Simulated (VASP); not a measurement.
# SrTiO3 (Pm-3m) in VASP: a series of runs

Runs on SrTiO3. Level: PBE+D3(BJ). Tasks: single point, relaxation of cell and atoms.

Program: VASP 6.6.1. These are calculated values, not measurements. Logs are shortened: lines on timing, memory, paths and dates and some standing lists are left out, and cuts for length are marked.

## (1) The cell of the first run

The structure is cubic, space group Pm-3m (No. 221). Conventional cell: a = 3.875 Å, b = 3.875 Å, c = 3.875 Å, α = 90.00°, β = 90.00°, γ = 90.00°. Sr (site symmetry m-3m) has 12 O at 2.74 Å and 8 Ti at 3.36 Å within 3.6 Å. Within 2.6 Å of Ti (site symmetry m-3m) lie 6 O at 1.94 Å. Within 2.6 Å of O (site symmetry 4/mmm) lie 2 Ti at 1.94 Å.

## (2) Single point, PBE+D3(BJ)

File INCAR:

```
  ALGO = Normal
  EDIFF = 1E-6
  ENCUT = 600
  GGA = PE
  GGA_COMPAT = F
  ISIF = 2
  ISMEAR = 0
  IVDW = 12
  LASPH = T
  LCHARG = F
  LREAL = F
  LWAVE = F
  NBANDS = 28
  NELM = 120
  PREC = Accurate
  SIGMA = 0.02
```

File KPOINTS:

```
k-points
0
Gamma
  8 8 8
```

File POSCAR:

```
SrTiO3
1.0
    3.8754957171      0.0000000000      0.0000000000
    0.0000000000      3.8754957171      0.0000000000
    0.0000000000      0.0000000000      3.8754957171
Sr Ti O
1 1 3
Direct
    0.5000000000      0.5000000000      0.5000000000
    0.0000000000      0.0000000000      0.0000000000
    0.5000000000      0.0000000000      0.0000000000
    0.0000000000      0.5000000000      0.0000000000
    0.0000000000      0.0000000000      0.5000000000
```

Potentials or basis: VASP PAW PBE potentials, release 64 (Sr_sv, Ti_sv, O).

On the command line:

```sh
cat potpaw_PBE.64/Sr_sv/POTCAR potpaw_PBE.64/Ti_sv/POTCAR potpaw_PBE.64/O/POTCAR > POTCAR
mpirun -np 1 vasp_std > vasp.out
```

OUTCAR:

```text
EDIFF = 1E-6
   ENCUT = 600
   GGA = PE
   ISIF = 2
   ISMEAR = 0
   IVDW = 12
   LASPH = T
   LREAL = F
   NELM = 120
   PREC = Accurate
 IVDW          = 12

 ion  position               nearest neighbor table
   1  0.500  0.500  0.500-   3 2.74   4 2.74   5 2.74   3 2.74   4 2.74   3 2.74   5 2.74   3 2.74
                             4 2.74   5 2.74   4 2.74   5 2.74   2 3.36   2 3.36   2 3.36   2 3.36
   2  0.000  0.000  0.000-   3 1.94   4 1.94   5 1.94   5 1.94   4 1.94   3 1.94   1 3.36   1 3.36
                             1 3.36   1 3.36   1 3.36   1 3.36   1 3.36   1 3.36
   3  0.500  0.000  0.000-   2 1.94   2 1.94   1 2.74   1 2.74   1 2.74   1 2.74
   4  0.000  0.500  0.000-   2 1.94   2 1.94   1 2.74   1 2.74   1 2.74   1 2.74
   5  0.000  0.000  0.500-   2 1.94   2 1.94   1 2.74   1 2.74   1 2.74   1 2.74

  LATTYP: Found a simple cubic cell.
 ALAT       =     3.8754957171

  Lattice vectors:

 A1 = (   3.8754957171,   0.0000000000,   0.0000000000)
 A2 = (   0.0000000000,   3.8754957171,   0.0000000000)
 A3 = (   0.0000000000,   0.0000000000,   3.8754957171)

Analysis of symmetry for initial positions (statically):
=====================================================================
 Subroutine PRICEL returns:
 Original cell was already a primitive cell.

 Routine SETGRP: Setting up the symmetry group for a
 simple cubic supercell.

 Subroutine GETGRP returns: Found 48 space group operations
 (whereof 48 operations were pure point group operations)
 out of a pool of 48 trial point group operations.

The static configuration has the point symmetry O_h .

Analysis of symmetry for dynamics (positions and initial velocities):
=====================================================================
 Subroutine PRICEL returns:
 Original cell was already a primitive cell.

 Routine SETGRP: Setting up the symmetry group for a
 simple cubic supercell.

 Subroutine GETGRP returns: Found 48 space group operations
 (whereof 48 operations were pure point group operations)
 out of a pool of 48 trial point group operations.

The dynamic configuration has the point symmetry O_h .

 Subroutine INISYM returns: Found 48 space group operations
 (whereof 48 operations are pure point group operations),
 and found     1 'primitive' translations

----------------------------------------------------------------------------------------

                                     Primitive cell

  volume of cell :      58.2079

  direct lattice vectors                    reciprocal lattice vectors
     3.875495717  0.000000000  0.000000000     0.258031507  0.000000000  0.000000000
     0.000000000  3.875495717  0.000000000     0.000000000  0.258031507  0.000000000
     0.000000000  0.000000000  3.875495717     0.000000000  0.000000000  0.258031507

  length of vectors
     3.875495717  3.875495717  3.875495717     0.258031507  0.258031507  0.258031507

  position of ions in fractional coordinates (direct lattice)
     0.500000000  0.500000000  0.500000000
     0.000000000  0.000000000  0.000000000
     0.500000000  0.000000000  0.000000000
     0.000000000  0.500000000  0.000000000
     0.000000000  0.000000000  0.500000000

  ion indices of the primitive-cell ions
   primitive index   ion index
                 1           1
                 2           2
                 3           3
                 4           4
                 5           5

----------------------------------------------------------------------------------------

 KPOINTS: k-points

Automatic generation of k-mesh.
 Grid dimensions read from file:
 generate k-points for:    8    8    8

 Generating k-lattice:

  Cartesian coordinates                     Fractional coordinates (reciprocal lattice)
     0.032253938  0.000000000  0.000000000     0.125000000  0.000000000  0.000000000
     0.000000000  0.032253938  0.000000000     0.000000000  0.125000000  0.000000000
     0.000000000  0.000000000  0.032253938     0.000000000  0.000000000  0.125000000

  Length of vectors
     0.032253938  0.032253938  0.032253938

  Shift w.r.t. Gamma in fractional coordinates (k-lattice)
     0.000000000  0.000000000  0.000000000

 Subroutine IBZKPT returns following result:
 ===========================================

 Found     35 irreducible k-points:

 Following reciprocal coordinates:
            Coordinates               Weight
  0.000000  0.000000  0.000000      1.000000
  0.125000  0.000000  0.000000      6.000000
  0.250000  0.000000  0.000000      6.000000
  0.375000  0.000000  0.000000      6.000000
  0.500000  0.000000  0.000000      3.000000
  0.125000  0.125000  0.000000     12.000000
[... 16 lines left out ...]
  0.375000  0.375000  0.125000     24.000000
  0.500000  0.375000  0.125000     24.000000
 [... further k-points ...]
   k-points           NKPTS =     35   k-points in BZ     NKDIM =     35   number of bands    NBANDS=     28
   number of dos      NEDOS =    301   number of ions     NIONS =      5
   total plane-waves  NPLWV =  32768
   dimension x,y,z NGX =    32 NGY =   32 NGZ =   32
   dimension x,y,z NGXF=    64 NGYF=   64 NGZF=   64
   ions per type =               1   1   3
   NGX,Y,Z   is equivalent  to a cutoff of  13.73, 13.73, 13.73 a.u.
   NGXF,Y,Z  is equivalent  to a cutoff of  27.45, 27.45, 27.45 a.u.
 SYSTEM =  unknown system
   PREC   = accura    normal or accurate (medium, high low for compatibility)
   ISTART =      0    job   : 0-new  1-cont  2-samecut
   ICHARG =      2    charge: 1-file 2-atom 10-const
   ISPIN  =      1    spin polarized calculation?
   LNONCOLLINEAR =      F non collinear calculations
   LSORBIT =      F    spin-orbit coupling
   LASPH  =      T    aspherical Exc in radial PAW
   ENCUT  =  600.0 eV  44.10 Ry    6.64 a.u.   7.74  7.74  7.74*2*pi/ulx,y,z
   NELM   =    120;   NELMIN=  2; NELMDL= -5     # of ELM steps
   EDIFF  = 0.1E-05   stopping-criterion for ELM
   LREAL  =      F    real-space projection
   EDIFFG = 0.1E-04   stopping-criterion for IOM
   NSW    =      0    number of steps for IOM
   IBRION =     -1    ionic relax: 0-MD 1-quasi-New 2-CG
   NFREE  =      0    steps in history (QN), initial steepest desc. (CG)
   ISIF   =      2    stress and relaxation
   ISYM   =      2    0-nonsym 1-usesym 2-fastsym
   POTIM  = 0.5000    time-step for ionic-motion
   TEBEG  =    0.0;   TEEND  =   0.0 temperature during run
   PSTRESS=    0.0 pullay stress
   NELECT =      40.0000    total number of electrons
   NUPDOWN=      -1.0000    fix difference up-down
   EMIN   =  10.00;   EMAX   =-10.00  energy-range for DOS
   EFERMI =   0.00;   METHOD = LEGACY
   ISMEAR =     0;   SIGMA  =   0.02  broadening in eV -4-tet -1-fermi 0-gaus
   EFERMI_NEDOS =   21; number of points for ismear=-14 and -15
   IALGO  =     38    algorithm
   IMIX   =      4    mixing-type and parameters
     AMIX     =   0.40;   BMIX     =  1.00
     AMIX_MAG =   1.60;   BMIX_MAG =  1.00
  volume/ion in A,a.u.               =      11.64        78.56
  Fermi-wavevector in a.u.,A,eV,Ry     =   1.444666  2.730024 28.396188  2.087061
  Thomas-Fermi vector in A             =   2.562936
   LORBIT       =      0    0 simple, 1 ext, 2 COOP (PROOUT), +10 PAW based schemes
   GGA     = PE    functional components
   LHFCALC =     F    Hartree Fock is set to
   AEXX    =    0.0000 exact exchange contribution
   IVDW    =    12    specifies the selected vdW correction
   LEPSILON=     F    determine dielectric tensor
   LRPA    =     F    only Hartree local field effects (RPA)
 non-spin polarized calculation
 Gauss-broadening in eV      SIGMA  =   0.02
  energy-cutoff  :      600.00
  volume of cell :       58.21
 maximum number of plane-waves:      1964
 NGX is ok and might be reduce to    32

 number of electron      39.9999989 magnetization

 Free energy of the ion-electron system (eV)
  ---------------------------------------------------
  ext. energy  EPLUGINS =         0.00000000
  ---------------------------------------------------
  free energy    TOTEN  =       -40.02159783 eV

  energy without entropy =      -40.02159783  energy(sigma->0) =      -40.02159783

 E-fermi :   4.5761     XC(G=0): -11.3913

 val. band max:        4.3521325727   @ k =   0.5000   0.5000   0.5000
 cond. band min:       6.2509521170   @ k =   0.0000   0.0000   0.0000
 fundamental gap:      1.8988195443
 Fermi energy:         4.5761383253

 k-point     1 :       0.0000    0.0000    0.0000
  band No.  band energies     occupation
      1     -52.0172      2.00000
      2     -28.3679      2.00000
      3     -28.2792      2.00000
      4     -28.2792      2.00000
      5     -28.2792      2.00000
      6     -13.1594      2.00000
[... 20 lines left out ...]
     27       9.7814      0.00000
     28      10.7707      0.00000

 k-point     2 :       0.1250    0.0000    0.0000
  band No.  band energies     occupation
      1     -52.0169      2.00000
      2     -28.3879      2.00000
      3     -28.2787      2.00000
      4     -28.2787      2.00000
      5     -28.2670      2.00000
      6     -13.1664      2.00000
[... 20 lines left out ...]
     27      10.0653      0.00000
     28      11.1458      0.00000

 k-point     3 :       0.2500    0.0000    0.0000
  band No.  band energies     occupation
      1     -52.0163      2.00000
      2     -28.4272      2.00000
      3     -28.2775      2.00000
      4     -28.2775      2.00000
      5     -28.2462      2.00000
      6     -13.2369      2.00000
[... 20 lines left out ...]
     27      10.7488      0.00000
     28      12.1649      0.00000

 k-point     4 :       0.3750    0.0000    0.0000
  band No.  band energies     occupation
      1     -52.0157      2.00000
      2     -28.4615      2.00000
      3     -28.2764      2.00000
      4     -28.2764      2.00000
      5     -28.2302      2.00000
      6     -13.3496      2.00000
[... 20 lines left out ...]
     27      11.5341      0.00000
     28      12.5036      0.00000

 k-point     5 :       0.5000    0.0000    0.0000
  band No.  band energies     occupation
      1     -52.0154      2.00000
      2     -28.4749      2.00000
      3     -28.2759      2.00000
      4     -28.2759      2.00000
      5     -28.2243      2.00000
      6     -13.4013      2.00000
[... 20 lines left out ...]
     27      11.8917      0.00000
     28      12.4461      0.00000

 k-point     6 :       0.1250    0.1250    0.0000
  band No.  band energies     occupation
      1     -52.0166      2.00000
      2     -28.3973      2.00000
      3     -28.2905      2.00000
      4     -28.2782      2.00000
      5     -28.2532      2.00000
      6     -13.1547      2.00000
[... 463 lines left out ...]
      5     -28.2506      2.00000
      6     -12.9700      2.00000
[... 20 lines left out ...]
     27      12.3879      0.00000
     28      12.7606      0.00000

 k-point    22 :       0.5000    0.2500    0.1250
  band No.  band energies     occupation
      1     -52.0143      2.00000
      2     -28.4253      2.00000
      3     -28.3158      2.00000
      4     -28.2861      2.00000
      5     -28.2590      2.00000
      6     -12.9735      2.00000
[... 20 lines left out ...]
     27      12.6028      0.00000
     28      12.8970      0.00000

 k-point    23 :       0.3750    0.3750    0.1250
  band No.  band energies     occupation
      1     -52.0139      2.00000
      2     -28.3930      2.00000
      3     -28.3445      2.00000
      4     -28.2875      2.00000
      5     -28.2726      2.00000
      6     -12.7398      2.00000
[... 20 lines left out ...]
     27      12.6775      0.00000
     28      13.1173      0.00000

 k-point    24 :       0.5000    0.3750    0.1250
  band No.  band energies     occupation
      1     -52.0137      2.00000
      2     -28.3859      2.00000
      3     -28.3441      2.00000
      4     -28.2902      2.00000
      5     -28.2850      2.00000
      6     -12.6487      2.00000
[... 20 lines left out ...]
     27      12.7032      0.00000
     28      13.2306      0.00000

 [... further k-points ...]

------------------------ aborting loop because EDIFF is reached ----------------------------------------

 Edisp (eV)   -1.35883

 E8    (eV) :    -0.5953

  FORCE on cell =-STRESS in cart. coord.  units (eV):
  Direction    XX          YY          ZZ          XY          YZ          ZX
  --------------------------------------------------------------------------------------
  -------------------------------------------------------------------------------------
  Total       1.99207     1.99207     1.99207    -0.00000    -0.00000     0.00000
  in kB      54.83192    54.83192    54.83192    -0.00000    -0.00000     0.00000
  external pressure =       54.83 kB  Pullay stress =        0.00 kB

 VOLUME and BASIS-vectors are now :
 -----------------------------------------------------------------------------
  energy-cutoff  :      600.00
  volume of cell :       58.21
      direct lattice vectors                 reciprocal lattice vectors
     3.875495717  0.000000000  0.000000000     0.258031507  0.000000000  0.000000000
     0.000000000  3.875495717  0.000000000     0.000000000  0.258031507  0.000000000
     0.000000000  0.000000000  3.875495717     0.000000000  0.000000000  0.258031507

 POSITION                                       TOTAL-FORCE (eV/Angst)
 -----------------------------------------------------------------------------------
      1.93775      1.93775      1.93775         0.000000      0.000000      0.000000
      0.00000      0.00000      0.00000         0.000000      0.000000      0.000000
      1.93775      0.00000      0.00000         0.000000      0.000000      0.000000
      0.00000      1.93775      0.00000         0.000000      0.000000      0.000000
      0.00000      0.00000      1.93775         0.000000      0.000000      0.000000
 -----------------------------------------------------------------------------------
    total drift:                                0.000000      0.000000     -0.000000

  FREE ENERGIE OF THE ION-ELECTRON SYSTEM (eV)
  ---------------------------------------------------
  free  energy   TOTEN  =       -41.3804276433 eV

  energy  without entropy=      -41.3804276433  energy(sigma->0) =      -41.38042764
```

It took 65 s on 1 thread of Intel Xeon 8481C, shared host; peak memory 0.23 GiB.

Results:

```yaml
Free_energy: -41.3804 eV
Pressure: 5.5 GPa
Band_gap_on_the_k_mesh: 1.90 eV (least direct gap 2.24 eV)
Dispersion_energy_per_atom: -0.272 eV
```

Caveat: the cell stands under pressure. A k mesh can miss the band edges.

## (3) Relaxation of cell and atoms, PBE+D3(BJ), target pressure 5 GPa, at which the enthalpy is minimised

This run uses another cell than the first one, of 11.91 Å³/atom.

File INCAR:

```
SYSTEM = SrTiO3
ALGO     = Normal         ! electronic algorithm
EDIFF    = 1E-7           ! SCF threshold, eV
EDIFFG   = -0.002         ! ionic threshold
ENCUT    = 600            ! plane-wave cutoff, eV
GGA      = PE             ! functional
GGA_COMPAT= .FALSE.      
IBRION   = 2              ! ionic algorithm
ISIF     = 3              ! what is computed and relaxed
ISMEAR   = 0              ! smearing method
IVDW     = 12             ! dispersion correction
LASPH    = .TRUE.         ! aspherical terms in the spheres
LCHARG   = .FALSE.        ! write CHGCAR
LREAL    = .FALSE.        ! projectors in reciprocal space
LWAVE    = .FALSE.        ! write WAVECAR
NELM     = 120            ! most SCF steps
NELMIN   = 4            
NSW      = 100            ! ionic steps
PREC     = Accurate       ! precision mode
PSTRESS  = 50.0         
SIGMA    = 0.02           ! smearing width, eV
```

File KPOINTS:

```
k-points
0
G
  8 8 8
  0 0 0
```

POSCAR: that of step 2 with these lines changed.

```diff
@@ -2,5 +2,5 @@
 1.0
-    3.8754957171      0.0000000000      0.0000000000
-    0.0000000000      3.8754957171      0.0000000000
-    0.0000000000      0.0000000000      3.8754957171
+    3.9052800000      0.0000000000      0.0000000000
+    0.0000000000      3.9052800000      0.0000000000
+    0.0000000000      0.0000000000      3.9052800000
 Sr Ti O
```

Potentials or basis: VASP PAW PBE potentials, release 64 (Sr_sv, Ti_sv, O).

On the command line:

```sh
cat potpaw_PBE.64/Sr_sv/POTCAR potpaw_PBE.64/Ti_sv/POTCAR potpaw_PBE.64/O/POTCAR > POTCAR
mpirun -np 1 vasp_std > vasp.out
```

Wall time 2.6 min (1 thread of Intel Xeon 8481C, shared host); peak memory 0.24 GiB.

The run converged. Its results:

```yaml
Free_energy: -41.3882 eV
Relaxed_volume: 11.67 Å³/atom
Relaxed_cell: a = 3.879 Å, b = 3.879 Å, c = 3.879 Å, α = 90.00°, β = 90.00°, γ = 90.00°
Space_group_after_relaxing_to_0.1_Å: Pm-3m (No. 221)
Energy_change_on_relaxing_the_run_minimises_the_enthalpy: +4.5 meV/atom
Ionic_steps: 3
Pressure_after_relaxing: 5.0 GPa
Band_gap_on_the_k_mesh: 1.89 eV (least direct gap 2.24 eV)
Dispersion_energy_per_atom: -0.271 eV
```

The path:
```tsv
step	energy change (eV)	largest force (eV/Å)	pressure (GPa)	volume (Å³)
1	0.0000	0.0000	1.09	59.56
2	0.0794	0.0000	9.52	57.09
3	0.0227	0.0000	4.99	58.35
```

Final structure:
```yaml
crystal:
  lattice:
    - [3.87864, 0.00000, 0.00000]
    - [0.00000, 3.87864, 0.00000]
    - [0.00000, 0.00000, 3.87864]
  atoms:
    - { symbol: Sr, position: [0.50000, 0.50000, 0.50000] }
    - { symbol: Ti, position: [0.00000, 0.00000, 0.00000] }
    - { symbol: O, position: [0.50000, 0.00000, 0.00000] }
    - { symbol: O, position: [0.00000, 0.50000, 0.00000] }
    - { symbol: O, position: [0.00000, 0.00000, 0.50000] }
```

Levels at points of the mesh, in eV from the valence-band top:
| k point | band 18 | band 19 | band 20 | band 21 | band 22 | band 23 |
| --- | --- | --- | --- | --- | --- | --- |
| (0.00, 0.00, 0.00) | -0.34 | -0.34 | -0.34 | 1.89 | 1.89 | 1.89 |
| (0.50, 0.00, 0.00) | -2.05 | -0.73 | -0.73 | 2.07 | 3.89 | 3.89 |
| (0.50, 0.50, 0.00) | -1.59 | -1.59 | -0.10 | 3.90 | 3.90 | 4.36 |
| (0.50, 0.50, 0.50) | 0.00 | 0.00 | 0.00 | 4.59 | 4.59 | 4.59 |

Caveat: the cell is relaxed towards a set pressure, so the run minimises the enthalpy, not the energy.
